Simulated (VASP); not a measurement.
Runs of VASP 6.6.1 on CdAg. The structure is that of space group Pm-3m (No. 221), or close to it. The cells are those of the table. 

```tsv
task	cell	gap on the mesh (eV)	pressure (GPa)
single point	a = 3.263, b = 3.263, c = 3.330 Å, 2 atoms	none	2.7
single point	a = 3.363, b = 3.363, c = 3.330 Å, 2 atoms	none	-3.0
electric field gradients	a = 3.363, b = 3.363, c = 3.330 Å, 2 atoms	none	-3.0
electric field gradients	a = 3.263, b = 3.263, c = 3.330 Å, 2 atoms	none	2.7
single point	a = 3.297, b = 3.297, c = 3.330 Å, 2 atoms	none	(a)
single point	a = 3.397, b = 3.397, c = 3.330 Å, 2 atoms	none	-4.4
```

Alike in all rows: level PBEsol; potentials or basis VASP PAW PBE potentials, release 64 (Cd, Ag); no spin polarisation; k mesh 12 × 12 × 12; cutoff (eV) 520; smearing fermi-dirac 0.05 eV.

**Question.** Fill in the values left out.

**Answer.** (a) 0.6.

Caveats: the PAW data sets were made with another functional, which shifts forces and pressure a little; the cell stands under tension (at least some runs).

A k mesh can miss the band edges, and the runs leave out spin-orbit coupling on Ag, Cd.

A gap of «none» marks levels without a gap at the run's occupations.

Run times: 6 timed runs behind this (inputs of 2 atoms) needed 29 to 47 s of wall time each (median 42 s), on one MPI rank of Intel Xeon 6975P-C (Granite Rapids). Launch command: `mpirun -np 1 vasp_std > vasp.out`. The hosts were shared with other jobs.
